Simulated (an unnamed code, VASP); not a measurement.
Two plane-wave programs on SnO

The input INCAR:

```
SYSTEM = SnO
ALGO = Normal ; DIPOL = 0.5 0.5 0.500
EDIFF = 1E-6 ; ENCUT = 520
GGA = PE ; IDIPOL = 3
ISIF = 2 ; ISMEAR = 0
IVDW = 12 ; LASPH = .TRUE.
LCHARG = .TRUE. ; LDIPOL = .TRUE.
LELF = .TRUE. ; LREAL = .FALSE.
LVACPOTAV = .TRUE. ; LVHAR = .TRUE.
LWAVE = .FALSE. ; NBANDS = 28
NELM = 100 ; PREC = Accurate
SIGMA = 0.02
```

File KPOINTS:

```
k-points
0
G
  6 6 1
  0 0 0
```

The input POSCAR:

```
SnO
1.0
    3.6300000000      0.0000051127      0.0000000000
   -0.0000049665      3.6300000000      0.0000000000
    0.0000000000      0.0000000000     30.6344295364
Sn O
2 2
Direct
    0.9998502647      0.9998502647      0.4614166344
    0.4998491665      0.4998491665      0.5385847109
    0.9998512697      0.4998508130      0.5000006564
    0.4998508130      0.9998512697      0.5000006564
```

Input for the unnamed code:

```yaml
crystal:
  lattice:
    - [3.63, 5.1127e-06, 0.0]
    - [-4.9665e-06, 3.63, 0.0]
    - [0.0, 0.0, 30.6344295364]
  atoms:
    - { symbol: Sn, position: [0.9998502647, 0.9998502647, 0.4614166344] }
    - { symbol: O, position: [0.9998512697, 0.499850813, 0.5000006564] }
    - { symbol: O, position: [0.499850813, 0.9998512697, 0.5000006564] }
    - { symbol: Sn, position: [0.4998491665, 0.4998491665, 0.5385847109] }
  periodic: [true, true, false]
basis:
  ecutwfc: 420
kpoints:
  mp_grid: { grid: [6, 6, 1] }
hamiltonian:
  xc: pbe
  dispersion: d3bj
scf:
  occupations: { method: gaussian, width: 0.02 }
output:
  forces: true
  stress: true
  eigenvalues: true
```

Alike in both runs: task single point; functional PBE; dispersion D3(BJ); k mesh 6 × 6 × 1; occupations gaussian, width 0.02 eV; no spin polarisation.

|  | VASP | unnamed code |
| --- | --- | --- |
| version | VASP 6.6.1 | unnamed code |
| potentials or method | VASP PAW PBE potentials, release 64 (Sn_d, O) | scalar-relativistic, plane waves, PAW |
| plane-wave cutoff (eV) | 520 | 420 |
| valence electrons in the cell | 40 | 40 |

|  | VASP | unnamed code | unnamed code less VASP |
| --- | --- | --- | --- |
| gap on the k mesh at the Fermi level (eV) | 3.16 | 3.18 | +0.013 |
| least direct gap on the mesh (eV) | 3.25 | 3.26 | +0.018 |
| rms of the force components (eV/Å) | 0.587 | 0.540 | -0.0472 |

The unnamed code's warnings: structure snapped to symmetry.

Run times:

- unnamed code: 8.7 s of wall time on 1 thread of an AMD EPYC 7R43 (Zen 3), started by `dft run input.yaml --threads 1 --pin off --max-ram 3072MiB --backend cpu --events-out ev --progress --plain --runs-dir out`.

Each time is that of a single run on a shared host, so it is rough. A run may also have computed things that aren't shown. The unnamed code was a development build.
